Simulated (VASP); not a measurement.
Write the native input for VASP 6.6.1 that does the following.

* Task: single point
* Functional: LDA
* Potentials or basis: VASP PAW LDA potentials, release 64 (S)
* Cutoff: 500 eV
* k mesh: 15 × 15 × 15
* Occupations: fermi-dirac, width 0.05 eV
* Spin: no spin polarisation
* Dipole correction: no
* Further INCAR settings: ALGO = Normal; EDIFF = 1e-06; NBANDS = 9

The structure of S lies in POSCAR:

```
S
1.0
    2.4296586216      0.0000000000      0.0000000000
    0.0000000000      2.4296586216      0.0000000000
    0.0000000000      0.0000000000      2.4296586216
S
1
Direct
    0.0000000000      0.0000000000      0.0000000000
```

This isn't the form of S at room conditions, which is orthorhombic, of S8 rings.

The input as run:

INCAR

```
PREC     = Accurate       # precision mode
ENCUT    = 500            # plane-wave cutoff, eV
EDIFF    = 1E-6           # SCF threshold, eV
ISMEAR   = -1             # smearing method
SIGMA    = 0.05           # smearing width, eV
LREAL    = False          # projectors in reciprocal space
LASPH    = True           # aspherical terms in the spheres
NELM     = 120            # most SCF steps
ALGO     = Normal         # electronic algorithm
ISIF     = 2              # what is computed and relaxed
LWAVE    = False          # write WAVECAR
LCHARG   = False          # write CHGCAR
GGA      = CA             # functional
NBANDS   = 9              # bands
GGA_COMPAT= False
```

KPOINTS

```
Automatic mesh
0
Gamma
  15 15 15
```

Potentials or basis: VASP PAW LDA potentials, release 64 (S).

The run is started by

```console
$ cat potpaw_LDA.64/S/POTCAR > POTCAR
$ mpirun -np 1 vasp_std > vasp.out
```

It gave:

* Pressure: 15.0 GPa
* Band gap on the k mesh: zero (bands 3 and 4 overlap by 8.15 eV)

Caveat: the cell stands under pressure.

Wall time 4.7 s on 1 thread of Intel Xeon 8481C, on a shared host, peak memory 0.12 GiB.
